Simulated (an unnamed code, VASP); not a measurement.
**Ti2SeS in VASP and in the unnamed code**

```
Ti Se S
1.0
     3.65000    0.00000    0.00000
     0.00000    6.62000    0.00000
     0.00000    0.00000    6.32000
Ti Se S
4 2 2
Direct
  0.00000 0.25500 0.30000
  0.50000 0.24500 0.70000
  0.00000 0.75500 0.20000
  0.50000 0.74500 0.80000
  0.00000 0.44000 0.93000
  0.50000 0.56000 0.43000
  0.50000 0.06000 0.07000
  0.00000 0.94000 0.57000
```

Alike in both runs: task relaxation of cell and atoms; functional PBE; k mesh 3 × 2 × 2; occupations gaussian, width 0.15 eV; collinear spin.

|  | VASP | unnamed code |
| --- | --- | --- |
| version | VASP 6.6.1 | unnamed code |
| potentials or method | VASP PAW PBE potentials, release 64 (Ti_sv, Se, S), cutoff 600 eV | scalar-relativistic, plane waves, PAW |
| valence electrons in the cell | 72 | 92 |

VASP gave:

```
gap on the k mesh at the Fermi level, each at its own relaxed structure (eV) : none
net moment per atom (μB)                                                     : 0.00
relaxed volume (Å³/atom)                                                     : 16.45
relaxed cell length with the largest relative difference (Å)                 : 6.101
```

Task: What did the unnamed code give for the same quantities?

Result: gap on the k mesh at the Fermi level, each at its own relaxed structure (eV): none; net moment per atom (μB): 0.00; relaxed volume (Å³/atom): 16.40; relaxed cell length with the largest relative difference (Å): 6.079.

A gap of «none» marks a metal or a gap that the smearing closes. VASP's potentials hold 72 valence electrons a cell and the unnamed code's 92, so a difference there can come from the potentials and not from the codes. The unnamed code's warnings: seeded moment not kept.

The k mesh is coarse, so the values compare programs but aren't converged.

How long it took:

|  | VASP | unnamed code |
| --- | --- | --- |
| wall time | not given | 208 s |
| run on | 1 core | 1 thread |
| processor | Intel Xeon 6975P-C (Granite Rapids) | Intel Xeon at 2.5 GHz (Skylake/Cascade Lake) |
| launch command | `mpirun -np 1 vasp_std > vasp.out` | `dft run input.yaml --threads 1 --pin off --max-ram 2560MiB --backend cpu --events-out ev --progress --plain --runs-dir out` |

Each run was timed once on a host shared with other jobs, which can slow it. The unnamed code's time covers its whole relaxation, of 6 steps. The unnamed code was a development build. These times show the scale of the cost.
